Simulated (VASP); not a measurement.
# CO2 (I-42d) in VASP: further runs

Runs on CO2. Level: r2SCAN. Tasks: single point.

Everything below comes from runs of VASP 6.6.1. Logs are shortened: lines on timing, memory, paths and dates and some standing lists are left out, and cuts for length are marked.

## 1. The cell of the first run

The structure is tetragonal, space group I-42d (No. 122). Conventional cell: a = 3.870 Å, b = 3.870 Å, c = 5.875 Å, α = 90.00°, β = 90.00°, γ = 90.00°. Within 1.8 Å of C (site symmetry -4) lie 4 O at 1.38 Å. O (site symmetry 2) has 2 C at 1.38 Å within 1.8 Å.

## 2. Single point, r2SCAN (7.33 Å³/atom)

Contents of POSCAR:

```
CO2
1.0
   -1.9350657820      1.9350657820      2.9373564105
    1.9350657820     -1.9350657820      2.9373564105
    1.9350657820      1.9350657820     -2.9373564105
C O
2 4
Direct
    0.0000000000      0.0000000000      0.0000000000
    0.7500000000      0.2500000000      0.5000000000
    0.3750000000      0.2923507873      0.4173507873
    0.7076492127      0.1250000000      0.0826492127
    0.8750000000      0.9576492127      0.5826492127
    0.0423507873      0.6250000000      0.9173507873
```

Contents of INCAR.step1:

```
PREC     = Accurate       # precision mode
ENCUT    = 520            # plane-wave cutoff, eV
ISMEAR   = 0              # smearing method
SIGMA    = 0.01           # smearing width, eV
LREAL    = False          # projectors in reciprocal space
LASPH    = True           # aspherical terms in the spheres
NELM     = 60             # most SCF steps
NBANDS   = 25             # bands
GGA      = PE             # functional
ALGO     = Normal         # electronic algorithm
EDIFF    = 1E-4           # SCF threshold, eV
LWAVE    = True           # write WAVECAR
LCHARG   = False          # write CHGCAR
```

Contents of INCAR.step2:

```
PREC     = Accurate       # precision mode
ENCUT    = 520            # plane-wave cutoff, eV
EDIFF    = 1E-7           # SCF threshold, eV
ISMEAR   = 0              # smearing method
SIGMA    = 0.01           # smearing width, eV
LREAL    = False          # projectors in reciprocal space
LASPH    = True           # aspherical terms in the spheres
NELM     = 60             # most SCF steps
ALGO     = Normal         # electronic algorithm
ISIF     = 2              # what is computed and relaxed
LWAVE    = False          # write WAVECAR
LCHARG   = False          # write CHGCAR
METAGGA  = R2SCAN         # meta-GGA
LMIXTAU  = True         
NBANDS   = 25             # bands
ISTART   = 1
```

Contents of KPOINTS:

```
Automatic mesh
0
Gamma
  8 8 8
```

Potentials or basis: VASP PAW PBE potentials, release 64 (C, O).

On the command line:

```
> cat potpaw_PBE.64/C/POTCAR potpaw_PBE.64/O/POTCAR > POTCAR
> cp INCAR.step1 INCAR
> mpirun -np 1 vasp_std > vasp.out
> cp INCAR.step2 INCAR
> mpirun -np 1 vasp_std > vasp.out
```

OUTCAR:

```text
PREC = Accurate
   ENCUT = 520
   EDIFF = 1E-7
   ISMEAR = 0
   LREAL = False
   LASPH = True
   NELM = 60
   ISIF = 2
   METAGGA = R2SCAN
   ISTART = 1

 ion  position               nearest neighbor table
   1  0.000  0.000  0.000-   4 1.38   3 1.38   5 1.38   6 1.38
   2  0.750  0.250  0.500-   5 1.38   4 1.38   3 1.38   6 1.38
   3  0.375  0.292  0.417-   1 1.38   2 1.38
   4  0.708  0.125  0.083-   1 1.38   2 1.38
   5  0.875  0.958  0.583-   2 1.38   1 1.38
   6  0.042  0.625  0.917-   1 1.38   2 1.38

  LATTYP: Found a body centered tetragonal cell.
 ALAT       =     3.8701315640
 C/A-ratio  =     1.5179620444

  Lattice vectors:

 A1 = (  -1.9350657820,   1.9350657820,   2.9373564105)
 A2 = (   1.9350657820,  -1.9350657820,   2.9373564105)
 A3 = (   1.9350657820,   1.9350657820,  -2.9373564105)

Analysis of symmetry for initial positions (statically):
=====================================================================
 Subroutine PRICEL returns:
 Original cell was already a primitive cell.

 Routine SETGRP: Setting up the symmetry group for a
 body centered tetragonal supercell.

 Subroutine GETGRP returns: Found  8 space group operations
 (whereof  4 operations were pure point group operations)
 out of a pool of 16 trial point group operations.

The static configuration has the point symmetry S_4 .
 The point group associated with its full space group is D_2d.

Analysis of symmetry for dynamics (positions and initial velocities):
=====================================================================
 Subroutine PRICEL returns:
 Original cell was already a primitive cell.

 Routine SETGRP: Setting up the symmetry group for a
 body centered tetragonal supercell.

 Subroutine GETGRP returns: Found  8 space group operations
 (whereof  4 operations were pure point group operations)
 out of a pool of 16 trial point group operations.

The dynamic configuration has the point symmetry S_4 .
 The point group associated with its full space group is D_2d.

 Subroutine INISYM returns: Found  8 space group operations
 (whereof  4 operations are pure point group operations),
 and found     1 'primitive' translations

----------------------------------------------------------------------------------------

                                     Primitive cell

  volume of cell :      43.9955

  direct lattice vectors                    reciprocal lattice vectors
    -1.935065782  1.935065782  2.937356411     0.000000000  0.258389149  0.170221087
     1.935065782 -1.935065782  2.937356411     0.258389149  0.000000000  0.170221087
     1.935065782  1.935065782 -2.937356411     0.258389149  0.258389149  0.000000000

  length of vectors
     4.014601082  4.014601082  4.014601082     0.309419086  0.309419086  0.365417438

  position of ions in fractional coordinates (direct lattice)
     0.000000000  0.000000000  0.000000000
     0.750000000  0.250000000  0.500000000
     0.375000000  0.292350787  0.417350787
     0.707649213  0.125000000  0.082649213
     0.875000000  0.957649213  0.582649213
     0.042350787  0.625000000  0.917350787

  ion indices of the primitive-cell ions
   primitive index   ion index
                 1           1
                 2           2
                 3           3
                 4           4
                 5           5
                 6           6

----------------------------------------------------------------------------------------

 KPOINTS: Automatic mesh

Automatic generation of k-mesh.
 Grid dimensions read from file:
 generate k-points for:    8    8    8

 Generating k-lattice:

  Cartesian coordinates                     Fractional coordinates (reciprocal lattice)
     0.000000000  0.032298644  0.021277636     0.125000000  0.000000000 -0.000000000
     0.032298644  0.000000000  0.021277636     0.000000000  0.125000000 -0.000000000
     0.032298644  0.032298644  0.000000000     0.000000000  0.000000000  0.125000000

  Length of vectors
     0.038677386  0.038677386  0.045677180

  Shift w.r.t. Gamma in fractional coordinates (k-lattice)
     0.000000000  0.000000000  0.000000000

 Subroutine IBZKPT returns following result:
 ===========================================

 Found     59 irreducible k-points:

 Following reciprocal coordinates:
            Coordinates               Weight
  0.000000  0.000000  0.000000      1.000000
  0.125000  0.000000  0.000000      8.000000
  0.250000  0.000000  0.000000      8.000000
  0.375000  0.000000 -0.000000      8.000000
  0.500000  0.000000  0.000000      4.000000
  0.125000  0.125000  0.000000      8.000000
[... 16 lines left out ...]
  0.250000  0.125000  0.125000     16.000000
  0.375000  0.125000  0.125000      8.000000
 [... further k-points ...]
   k-points           NKPTS =     59   k-points in BZ     NKDIM =     59   number of bands    NBANDS=     25
   number of dos      NEDOS =    301   number of ions     NIONS =      6
   total plane-waves  NPLWV =  27000
   dimension x,y,z NGX =    30 NGY =   30 NGZ =   30
   dimension x,y,z NGXF=    60 NGYF=   60 NGZF=   60
   ions per type =               2   4
   NGX,Y,Z   is equivalent  to a cutoff of  12.42, 12.42, 12.42 a.u.
   NGXF,Y,Z  is equivalent  to a cutoff of  24.85, 24.85, 24.85 a.u.
 SYSTEM =  unknown system
   PREC   = accura    normal or accurate (medium, high low for compatibility)
   ISTART =      1    job   : 0-new  1-cont  2-samecut
   ICHARG =      0    charge: 1-file 2-atom 10-const
   ISPIN  =      1    spin polarized calculation?
   LNONCOLLINEAR =      F non collinear calculations
   LSORBIT =      F    spin-orbit coupling
   LASPH  =      T    aspherical Exc in radial PAW
   ENCUT  =  520.0 eV  38.22 Ry    6.18 a.u.   7.46  7.46  7.46*2*pi/ulx,y,z
   NELM   =     60;   NELMIN=  2; NELMDL=  0     # of ELM steps
   EDIFF  = 0.1E-06   stopping-criterion for ELM
   LREAL  =      F    real-space projection
   EDIFFG = 0.1E-05   stopping-criterion for IOM
   NSW    =      0    number of steps for IOM
   IBRION =     -1    ionic relax: 0-MD 1-quasi-New 2-CG
   NFREE  =      0    steps in history (QN), initial steepest desc. (CG)
   ISIF   =      2    stress and relaxation
   ISYM   =      2    0-nonsym 1-usesym 2-fastsym
   POTIM  = 0.5000    time-step for ionic-motion
   TEBEG  =    0.0;   TEEND  =   0.0 temperature during run
   PSTRESS=    0.0 pullay stress
   NELECT =      32.0000    total number of electrons
   NUPDOWN=      -1.0000    fix difference up-down
   EMIN   =  10.00;   EMAX   =-10.00  energy-range for DOS
   EFERMI =   0.00;   METHOD = LEGACY
   ISMEAR =     0;   SIGMA  =   0.01  broadening in eV -4-tet -1-fermi 0-gaus
   EFERMI_NEDOS =   21; number of points for ismear=-14 and -15
   IALGO  =     38    algorithm
   IMIX   =      4    mixing-type and parameters
     AMIX     =   0.40;   BMIX     =  1.00
     AMIX_MAG =   1.60;   BMIX_MAG =  1.00
  volume/ion in A,a.u.               =       7.33        49.48
  Fermi-wavevector in a.u.,A,eV,Ry     =   1.472274  2.782195 29.491882  2.167592
  Thomas-Fermi vector in A             =   2.587309
   LORBIT       =      0    0 simple, 1 ext, 2 COOP (PROOUT), +10 PAW based schemes
   METAGGA = R2SCAN    functional components
   LHFCALC =     F    Hartree Fock is set to
   AEXX    =    0.0000 exact exchange contribution
   IVDW    =     0    specifies the selected vdW correction
   LEPSILON=     F    determine dielectric tensor
   LRPA    =     F    only Hartree local field effects (RPA)
 non-spin polarized calculation
 Gauss-broadening in eV      SIGMA  =   0.01
  energy-cutoff  :      520.00
  volume of cell :       44.00
 maximum number of plane-waves:      1208
 NGX is ok and might be reduce to    30

 number of electron      31.9999981 magnetization

 Free energy of the ion-electron system (eV)
  ---------------------------------------------------
  ext. energy  EPLUGINS =         0.00000000
  ---------------------------------------------------
  free energy    TOTEN  =       -49.30331866 eV

  energy without entropy =      -49.30331866  energy(sigma->0) =      -49.30331866

 E-fermi :   2.4840     XC(G=0): -12.2368

 val. band max:        2.3705552235   @ k =   0.5000   0.0000   0.0000
 cond. band min:      10.9594755753   @ k =   0.0000   0.0000   0.0000
 fundamental gap:      8.5889203517
 Fermi energy:         2.4839663830

 k-point     1 :       0.0000    0.0000    0.0000
  band No.  band energies     occupation
      1     -23.4326      2.00000
      2     -17.8864      2.00000
      3     -17.8864      2.00000
      4     -17.1463      2.00000
      5     -13.0915      2.00000
      6      -7.8878      2.00000
[... 17 lines left out ...]
     24      19.2504      0.00000
     25      19.2504      0.00000

 k-point     2 :       0.1250    0.0000    0.0000
  band No.  band energies     occupation
      1     -23.3220      2.00000
      2     -18.1396      2.00000
      3     -17.9160      2.00000
      4     -17.2959      2.00000
      5     -12.7429      2.00000
      6      -7.8720      2.00000
[... 17 lines left out ...]
     24      19.1891      0.00000
     25      19.4254      0.00000

 k-point     3 :       0.2500    0.0000    0.0000
  band No.  band energies     occupation
      1     -23.0105      2.00000
      2     -18.8651      2.00000
      3     -17.9760      2.00000
      4     -17.4663      2.00000
      5     -12.0342      2.00000
      6      -7.8564      2.00000
[... 17 lines left out ...]
     24      18.8276      0.00000
     25      19.4776      0.00000

 k-point     4 :       0.3750    0.0000   -0.0000
  band No.  band energies     occupation
      1     -22.5895      2.00000
      2     -19.6675      2.00000
      3     -18.0216      2.00000
      4     -17.5758      2.00000
      5     -11.4463      2.00000
      6      -7.8097      2.00000
[... 17 lines left out ...]
     24      18.4370      0.00000
     25      19.1488      0.00000
[... 477 lines left out ...]
 k-point    22 :       0.1250    0.1250    0.1250
  band No.  band energies     occupation
      1     -22.7266      2.00000
      2     -19.3752      2.00000
      3     -18.0413      2.00000
      4     -17.5467      2.00000
      5     -11.5669      2.00000
      6      -8.4530      2.00000
[... 17 lines left out ...]
     24      18.7927      0.00000
     25      19.7355      0.00000

 k-point    23 :       0.2500    0.1250    0.1250
  band No.  band energies     occupation
      1     -22.3026      2.00000
      2     -20.0298      2.00000
      3     -18.0955      2.00000
      4     -17.6761      2.00000
      5     -10.9968      2.00000
      6      -8.5296      2.00000
[... 17 lines left out ...]
     24      18.5903      0.00000
     25      19.1178      0.00000

 k-point    24 :       0.3750    0.1250    0.1250
  band No.  band energies     occupation
      1     -22.0422      2.00000
      2     -20.3825      2.00000
      3     -18.1112      2.00000
      4     -17.7314      2.00000
      5     -10.7536      2.00000
      6      -8.5311      2.00000
[... 17 lines left out ...]
     24      18.3726      0.00000
     25      19.1666      0.00000

 [... further k-points ...]

------------------------ aborting loop because EDIFF is reached ----------------------------------------

  FORCE on cell =-STRESS in cart. coord.  units (eV):
  Direction    XX          YY          ZZ          XY          YZ          ZX
  --------------------------------------------------------------------------------------
  -------------------------------------------------------------------------------------
  Total        3.3260113      3.3260113      3.0094884      0.0000000      0.0000000      0.0000000
  in kB      121.1228842    121.1228842    109.5961144      0.0000000      0.0000000      0.0000000
  external PRESSURE =     117.2806276 kB  Pullay stress =       0.0000000 kB

 VOLUME and BASIS-vectors are now :
 -----------------------------------------------------------------------------
  energy-cutoff  :      520.00
  volume of cell :       44.00
      direct lattice vectors                 reciprocal lattice vectors
    -1.935065782  1.935065782  2.937356411     0.000000000  0.258389149  0.170221087
     1.935065782 -1.935065782  2.937356411     0.258389149  0.000000000  0.170221087
     1.935065782  1.935065782 -2.937356411     0.258389149  0.258389149  0.000000000

 POSITION                                       TOTAL-FORCE (eV/Angst)
 -----------------------------------------------------------------------------------
      0.00000      0.00000      0.00000         0.000000      0.000000     -0.000000
     -0.00000      1.93507      1.46868        -0.000000      0.000000      0.000000
      0.64767      0.96753      0.73434         0.604114      0.000000      0.000000
     -0.96753      1.28740      2.20302         0.000000     -0.604114     -0.000000
      1.28740      0.96753      3.67170        -0.604114      0.000000     -0.000000
      2.90260      0.64767     -0.73434         0.000000      0.604114      0.000000
 -----------------------------------------------------------------------------------
    total drift:                               -0.000002     -0.000002     -0.000002

  FREE ENERGIE OF THE ION-ELECTRON SYSTEM (eV)
  ---------------------------------------------------
  free  energy   TOTEN  =       -49.3033186577 eV

  energy  without entropy=      -49.3033186577  energy(sigma->0) =      -49.30331866
```

Run time: 2.4 min. Hardware: 1 thread of Intel Xeon 6975P-C (Granite Rapids), shared host; peak memory 0.19 GiB.

What came out:

```
Free energy            : -49.3033 eV
Pressure               : 11.7 GPa
Largest force          : 0.604 eV/Å
Band gap on the k mesh : 8.59 eV (least direct gap 9.01 eV)
```

Forces on the atoms (eV/Å):
```
C    0.000  0.000  0.000
C    0.000  0.000  0.000
O    0.604  0.000  0.000
O    0.000 -0.604  0.000
O   -0.604  0.000  0.000
O    0.000  0.604  0.000
```

Levels at points of the mesh, in eV from the valence-band top:
| k point | band 14 | band 15 | band 16 | band 17 | band 18 | band 19 |
| --- | --- | --- | --- | --- | --- | --- |
| (0.00, 0.00, 0.00) | -0.87 | -0.87 | -0.43 | 8.59 | 10.68 | 10.68 |
| (0.50, 0.00, 0.00) | -1.56 | -0.47 | 0.00 | 9.49 | 10.84 | 11.17 |
| (0.50, 0.50, 0.00) | -0.75 | -0.57 | -0.57 | 10.27 | 10.27 | 11.28 |
| (0.50, 0.50, 0.50) | -3.02 | -0.08 | -0.08 | 10.10 | 10.10 | 12.23 |

Caveat: the cell stands under pressure; the PAW data sets were made with another functional, which shifts forces and pressure a little. r2SCAN opens gaps a little over a GGA but as a rule still falls short of measured ones.

(Part 1 of 2 ends here.)
